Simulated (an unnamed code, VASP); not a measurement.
## MnAs in VASP and in the unnamed code

Contents of INCAR:

```
PREC = Accurate
ENCUT = 680
EDIFF = 1E-6
ISMEAR = 0
SIGMA = 0.05
LREAL = False
LASPH = True
NELM = 200
ALGO = Normal
ISIF = 2
LWAVE = False
LCHARG = False
ISPIN = 2
MAGMOM = 3.88 0
LORBIT = 11
LMAXMIX = 4
NBANDS = 26
GGA_COMPAT = False
```

Contents of KPOINTS:

```
Automatic mesh
0
Gamma
  12 12 12
```

File POSCAR:

```
MnAs
1.0
    0.0000000000      2.8299541856      2.8299541856
    2.8299541856      0.0000000000      2.8299541856
    2.8299541856      2.8299541856      0.0000000000
Mn As
1 1
Direct
    0.0000000000      0.0000000000      0.0000000000
    0.2500000000      0.2500000000      0.2500000000
```

Input for the unnamed code:

```yaml
crystal:
  lattice:
    - [0.0, 2.8299541856, 2.8299541856]
    - [2.8299541856, 0.0, 2.8299541856]
    - [2.8299541856, 2.8299541856, 0.0]
  atoms:
    - { symbol: Mn, position: [0.0, 0.0, 0.0], spin: 3.88 }
    - { symbol: As, position: [0.25, 0.25, 0.25] }
basis:
  ecutwfc: 420
  ecutrho_ratio: 4
kpoints:
  mp_grid: { grid: [12, 12, 12] }
hamiltonian:
  xc: lda
scf:
  occupations: { method: gaussian, width: 0.05 }
  lower_state_search: "off"
output:
  forces: true
  stress: true
  eigenvalues: true
  populations: true
magnetization:
  spin_polarized: true
checkpoint:
  read: start.run
  write: ck
  compress: false
  write_wavefunctions: false
  write_every: 100000
```

Alike in both runs: task single point; functional LDA; k mesh 12 × 12 × 12; occupations gaussian, width 0.05 eV; collinear spin.

|  | VASP | unnamed code |
| --- | --- | --- |
| version | VASP 6.6.1 | unnamed code |
| potentials or method | VASP PAW LDA potentials, release 64 (Mn_sv, As_d) | scalar-relativistic, plane waves, PAW |
| plane-wave cutoff (eV) | 680 | 420 |
| valence electrons in the cell | 30 | 30 |

```csv
,VASP,unnamed code,unnamed code less VASP
gap on the k mesh at the Fermi level (eV),none,none,-
pressure (GPa),-7.9,-6.7,+1.22
net moment per atom (μB),1.71,1.80,+0.081
size of the moment on the site where the two differ most (μB),3.19,3.38,+0.186
```

LDA's correlation is that of Perdew and Zunger in VASP and of Perdew and Wang (1992) in the unnamed code. Site moments also hang on the region over which each program counts them. A gap of «none» marks a metal or a gap that the smearing closes.

How long it took:

- unnamed code: 8.8 s of wall time on 2 threads of an Arm Neoverse V1, started by `dft run input.yaml --threads 2 --pin off --max-ram 2662MiB --backend cpu --events-out ev --progress --plain --runs-dir out`.

Each run was timed once on a host shared with other jobs, which can slow it. A run may also have computed things that aren't shown. The unnamed code was a development build. These times show the scale of the cost.
